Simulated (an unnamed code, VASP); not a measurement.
## One calculation of Yb2Se, two programs

```
CELL_PARAMETERS angstrom
0.00000 3.37437 3.37437
3.37437 0.00000 3.37437
3.37437 3.37437 0.00000
ATOMIC_POSITIONS crystal
Se 0.00000 0.00000 0.00000
Yb 0.25000 0.25000 0.25000
Yb 0.75000 0.75000 0.75000
```

Alike in both runs: task single point; functional PBE; k mesh 5 × 5 × 5; occupations fermi-dirac, width 0.0736 eV; no spin polarisation.

|  | VASP | unnamed code |
| --- | --- | --- |
| version | VASP 6.6.1 | unnamed code |
| potentials or method | VASP PAW PBE potentials, release 64 (Se, Yb) | PAW plane waves |
| plane-wave cutoff (eV) | 600 | 420 |
| valence electrons in the cell | 54 | 64 |

|  | VASP | unnamed code | unnamed code less VASP |
| --- | --- | --- | --- |
| gap on the k mesh at the Fermi level (eV) | none | none | - |
| pressure (GPa) | 3.5 | 3.4 | -0.16 |

A gap of «none» marks a metal or a gap that the smearing closes. The functional is the same, so the differences come from potentials, cutoffs and numerics. VASP's potentials hold 54 valence electrons a cell and the unnamed code's 64, so a difference there can come from the potentials and not from the codes.

Neither program's run includes spin-orbit coupling.

Cost of the runs:

|  | VASP | unnamed code |
| --- | --- | --- |
| wall time | not given | 3.1 s |
| run on | 1 core | 1 thread |
| processor | Intel Xeon 8481C | Arm Neoverse V1 |
| launch command | `mpirun -np 1 vasp_std > vasp.out` | `dft run input.yaml --threads 1 --pin off --max-ram 2560MiB --backend cpu --events-out ev --progress --plain --runs-dir out` |

Each time is that of a single run on a shared host, so it is rough. A run may also have computed things that aren't shown. The unnamed code was a development build.
